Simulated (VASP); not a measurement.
Wanted: the native input for a VASP 6.6.1 run.

```yaml
Task: single point
Functional: PBE
Potentials_or_basis: VASP PAW PBE potentials, release 64 (Sr_sv, Cl)
Cutoff: 500 eV
k_mesh: 4 × 4 × 4
Occupations: fermi-dirac, width 0.25852 eV
Spin: no spin polarisation
Dipole_correction: no
Further_INCAR_settings: ALGO = Normal; EDIFF = 1e-06; NBANDS = 19
```

The structure of SrCl2 lies in POSCAR:

```
SrCl2
1.0
    0.0000000000      3.6088825364      3.6088825364
    3.6088825364      0.0000000000      3.6088825364
    3.6088825364      3.6088825364      0.0000000000
Sr Cl
1 2
Direct
    0.0000000000      0.0000000000      0.0000000000
    0.2500000000      0.2500000000      0.2500000000
    0.7500000000      0.7500000000      0.7500000000
```

One way to write it, as run:

INCAR

```
PREC = Accurate ; ENCUT = 500
EDIFF = 1E-6 ; ISMEAR = -1
SIGMA = 0.2585199978643553 ; LREAL = False
LASPH = True ; NELM = 120
ALGO = Normal ; ISIF = 2
LWAVE = False ; LCHARG = False
GGA = PE ; NBANDS = 19
GGA_COMPAT = False
```

KPOINTS

```
Automatic mesh
0
Gamma
  4 4 4
```

Potentials or basis: VASP PAW PBE potentials, release 64 (Sr_sv, Cl).

Run with:

```bash
$ cat potpaw_PBE.64/Sr_sv/POTCAR potpaw_PBE.64/Cl/POTCAR > POTCAR
$ mpirun -np 1 vasp_std > vasp.out
```

It gave:

```json
{
  "Pressure": "-2.1 GPa",
  "Band gap on the k mesh": "4.95 eV (least direct gap 5.25 eV)"
}
```

Caveat: so wide a smearing shifts energies and pressures.

Wall time 34 s on 1 thread of Intel Xeon 8259CL, with other jobs on the host, peak memory 0.23 GiB.
